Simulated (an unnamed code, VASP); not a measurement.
One calculation of Na, two programs

```xyz
1
Lattice="-1.6905 1.6905 1.5909 1.6905 -1.6905 1.5909 1.6905 1.6905 -1.5909" Properties=species:S:1:pos:R:3 pbc="T T T"
Na    0.0000    0.0000    0.0000
```

Alike in both runs: task single point; functional PBEsol; k mesh 8 × 8 × 8; occupations gaussian, width 0.1 eV; no spin polarisation.

```csv
,VASP,unnamed code
version,VASP 6.6.1,unnamed code
potentials or method,"VASP PAW PBE potentials, release 64 (Na_pv)","scalar-relativistic, plane waves, PAW"
plane-wave cutoff (eV),500,420
valence electrons in the cell,7,9
```

VASP gave:

* gap on the k mesh at the Fermi level (eV): none
* pressure (GPa): 19.7
* traceless stress, the component that is largest in VASP (GPa): -0.20

**Question.** Which values does the unnamed code return?

**Answer.** gap on the k mesh at the Fermi level (eV): none; pressure (GPa): 19.8; traceless stress, the component that is largest in VASP (GPa): -0.20.

VASP's potentials were made for PBE, not for PBEsol. A gap of «none» marks a metal or a gap that the smearing closes. The functional is the same, so the differences come from potentials, cutoffs and numerics. VASP's potentials hold 7 valence electrons a cell and the unnamed code's 9, so a difference there can come from the potentials and not from the codes.

Time and hardware:

|  | VASP | unnamed code |
| --- | --- | --- |
| wall time | not given | 0.45 s |
| run on | 1 core | 1 thread |
| processor | AMD EPYC 7R13 (Zen 3) | Intel Xeon 6975P-C (Granite Rapids) |
| launch command | `mpirun -np 1 vasp_std > vasp.out` | `dft run input.yaml --threads 1 --pin off --max-ram 2560MiB --backend cpu --events-out ev --progress --plain --runs-dir out` |

Each time is that of a single run on a host shared with other jobs, which can slow it. A run may also have computed things that aren't shown. The unnamed code was a development build.
